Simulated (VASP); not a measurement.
CeO2: single point with r2SCAN

The system is CeO2.

```
CELL_PARAMETERS angstrom
-0.01230 2.72788 2.70119
2.76622 0.01115 2.67773
2.76088 2.69909 0.01649
ATOMIC_POSITIONS crystal
Ce 0.01066 0.99602 0.99885
O 0.24858 0.25403 0.25426
O 0.74076 0.74995 0.74689
```

This cell differs from its parent crystal: atoms moved at random and the cell strained at random.

- Program: VASP 6.6.1
- Task: single point
- Functional: r2SCAN
- Potentials or basis: VASP PAW PBE potentials, release 64 (Ce, O)
- Cutoff: 520 eV
- k mesh: 8 × 8 × 8
- Occupations: gaussian, width 0.05 eV
- Spin: no spin polarisation
- Dipole correction: no
- Further INCAR settings: ALGO = Normal; EDIFF = 1e-07; NBANDS = 19

```yaml
Pressure: 0.0 GPa
Largest_force: 0.466 eV/Å
Band_gap_on_the_k_mesh: 2.12 eV (least direct gap 2.25 eV)
```

Forces in eV/Å, atoms in the order of the input:
```
Ce   0.164 -0.261 -0.178
O   -0.237 -0.104 -0.102
O    0.073  0.365  0.280
```

Stress tensor (GPa, compression positive):
```
-4.73  0.13 -0.11
 0.13  1.10 -1.06
-0.11 -1.06  3.56
```

Levels at points of the mesh, in eV from the valence-band top:
```csv
k point,band 10,band 11,band 12,band 13,band 14,band 15
"(0.00, 0.00, 0.00)",-0.80,-0.62,-0.53,2.51,2.52,2.55
"(0.50, 0.00, 0.00)",-1.25,-0.93,-0.85,2.12,2.34,2.36
"(0.00, 0.50, 0.00)",-1.28,-0.92,-0.77,2.12,2.34,2.36
"(0.50, 0.50, 0.00)",-1.10,-0.76,-0.48,2.24,2.28,2.28
"(0.00, 0.00, 0.50)",-1.29,-0.92,-0.80,2.12,2.35,2.36
"(0.50, 0.00, 0.50)",-1.12,-0.68,-0.55,2.25,2.27,2.28
"(0.00, 0.50, 0.50)",-0.93,-0.90,-0.55,2.26,2.26,2.28
"(0.50, 0.50, 0.50)",-1.21,-0.75,-0.73,2.13,2.33,2.34
```

Wall time 10 min on 1 thread of AMD EPYC 9R45 96-Core Processor (Zen 5), on a shared host, peak memory 0.32 GiB.

Caveat: the cell differs from its parent crystal (atoms moved at random and the cell strained at random); the stress differs along the axes, from -5 to 4 GPa; the PAW data sets were made with another functional, which shifts forces and pressure a little; spin-orbit coupling is left out, which moves the levels of the heavy elements. A k mesh can miss the band edges.
